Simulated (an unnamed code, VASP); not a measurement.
**Two plane-wave programs on Si3N4**

The input POSCAR:

```
Si3N4
1.0
    0.0000000000      3.8260900484      3.8260900484
    3.8260900484      0.0000000000      3.8260900484
    3.8260900484      3.8260900484      0.0000000000
Si N
6 8
Direct
    0.1250000000      0.1250000000      0.6250000000
    0.1250000000      0.6250000000      0.1250000000
    0.6250000000      0.1250000000      0.1250000000
    0.1250000000      0.1250000000      0.1250000000
    0.7500000000      0.7500000000      0.7500000000
    0.5000000000      0.5000000000      0.5000000000
    0.3675711312      0.3675711312      0.3675711312
    0.3527133936      0.8824288688      0.8824288688
    0.8824288688      0.8824288688      0.3527133936
    0.8824288688      0.3527133936      0.8824288688
    0.3675711312      0.3675711312      0.8972866064
    0.3675711312      0.8972866064      0.3675711312
    0.8824288688      0.8824288688      0.8824288688
    0.8972866064      0.3675711312      0.3675711312
```

The input INCAR.step1:

```
PREC = Accurate
ENCUT = 520
ISMEAR = 0
SIGMA = 0.02
LREAL = False
LASPH = True
NELM = 60
GGA = PE
ALGO = Normal
EDIFF = 1E-4
LWAVE = True
LCHARG = False
KPAR = 4
```

Contents of INCAR.step2:

```
PREC = Accurate
ENCUT = 520
EDIFF = 1E-6
ISMEAR = 0
SIGMA = 0.02
LREAL = False
LASPH = True
NELM = 60
ALGO = Normal
ISIF = 2
LWAVE = False
LCHARG = False
METAGGA = R2SCAN
LMIXTAU = True
IBRION = 2
NSW = 50
EDIFFG = -0.01
ISTART = 1
KPAR = 4
```

File KPOINTS:

```
regular mesh
0
Gamma
  6 6 6
```

Input for the unnamed code:

```yaml
crystal:
  lattice:
    - [0.0, 3.8260900484, 3.8260900484]
    - [3.8260900484, 0.0, 3.8260900484]
    - [3.8260900484, 3.8260900484, 0.0]
  atoms:
    - { symbol: Si, position: [0.125, 0.125, 0.625] }
    - { symbol: Si, position: [0.125, 0.625, 0.125] }
    - { symbol: Si, position: [0.625, 0.125, 0.125] }
    - { symbol: Si, position: [0.125, 0.125, 0.125] }
    - { symbol: Si, position: [0.75, 0.75, 0.75] }
    - { symbol: Si, position: [0.5, 0.5, 0.5] }
    - { symbol: "N", position: [0.3675711312, 0.3675711312, 0.3675711312] }
    - { symbol: "N", position: [0.3527133936, 0.8824288688, 0.8824288688] }
    - { symbol: "N", position: [0.8824288688, 0.8824288688, 0.3527133936] }
    - { symbol: "N", position: [0.8824288688, 0.3527133936, 0.8824288688] }
    - { symbol: "N", position: [0.3675711312, 0.3675711312, 0.8972866064] }
    - { symbol: "N", position: [0.3675711312, 0.8972866064, 0.3675711312] }
    - { symbol: "N", position: [0.8824288688, 0.8824288688, 0.8824288688] }
    - { symbol: "N", position: [0.8972866064, 0.3675711312, 0.3675711312] }
basis:
  ecutwfc: 500
kpoints:
  mp_grid: { grid: [6, 6, 6] }
hamiltonian:
  xc: r2scan
scf:
  occupations: { method: gaussian, width: 0.02 }
output:
  forces: true
  stress: true
  eigenvalues: true
relax:
  adjacent_minimum: "off"
  f_tol: 0.01
  max_steps: 30
```

Alike in both runs: task relaxation of the atoms; functional r2SCAN; k mesh 6 × 6 × 6; occupations gaussian, width 0.02 eV; no spin polarisation.

```csv
,VASP,unnamed code
version,VASP 6.6.1,unnamed code
potentials or method,"VASP PAW PBE potentials, release 64 (Si, N)","scalar-relativistic, plane waves, PAW"
plane-wave cutoff (eV),520,500
valence electrons in the cell,64,64
```

The unnamed code gave:

| Item | Value |
| --- | --- |
| gap on the k mesh at the Fermi level, each at its own relaxed structure (eV) | 4.17 |

**Question.** What did VASP give for the same quantities?

**Answer.** gap on the k mesh at the Fermi level, each at its own relaxed structure (eV): 4.16.

VASP's potentials were made for PBE, not for r2SCAN. The unnamed code's warnings: stress scf threshold loose.

Run times:

- unnamed code: 11 s of wall time on 4 threads of an AMD EPYC 7R43 (Zen 3), started by `dft run input.yaml --threads 4 --pin off --max-ram 10240MiB --backend cpu --events-out ev --progress --plain --runs-dir out`.

Each time is that of a single run on a host shared with other jobs, which can slow it. The unnamed code's time covers its whole relaxation, of 3 steps. The unnamed code was a development build.
